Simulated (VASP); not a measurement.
Here is a VASP 6.6.1 calculation.

The input INCAR:

```
PREC = Accurate ; ENCUT = 500
EDIFF = 1E-6 ; ISMEAR = -1
SIGMA = 0.05 ; LREAL = F
LASPH = T ; NELM = 120
ALGO = Normal ; ISIF = 2
LWAVE = F ; LCHARG = T
GGA = PE ; LELF = T
LVHAR = T ; NBANDS = 26
GGA_COMPAT = F
```

KPOINTS

```
Automatic mesh
0
Gamma
  6 6 4
```

The input POSCAR:

```
CdS
1.0
    4.1638333333      0.0000000000      0.0000000000
   -2.0819166667      3.6059854481      0.0000000000
    0.0000000000      0.0000000000      6.6923102394
Cd S
2 2
Direct
    0.3333333333      0.6666666667      0.0000000000
    0.6666666667      0.3333333333      0.5000000000
    0.3333333333      0.6666666667      0.3750000000
    0.6666666667      0.3333333333      0.8750000000
```

Potentials or basis: VASP PAW PBE potentials, release 64 (Cd, S).

Launch:

```console
$ cat potpaw_PBE.64/Cd/POTCAR potpaw_PBE.64/S/POTCAR > POTCAR
$ mpirun -np 1 vasp_std > vasp.out
```

Predict the pressure.

2.4 GPa.

What does it give for the band gap on the k mesh?

1.21 eV.

Forces in eV/Å, atoms in the order of the input:
```
Cd   0.000  0.000 -0.154
Cd   0.000  0.000 -0.154
S    0.000  0.000  0.154
S    0.000  0.000  0.154
```

As with any semilocal functional, this PBE gap is likely too small.

Run time: the PBE single point behind this (4 atoms in its input) took 65 s (wall time) on one MPI rank of Intel Xeon (Emerald Rapids). The host was shared, so the time is rough.
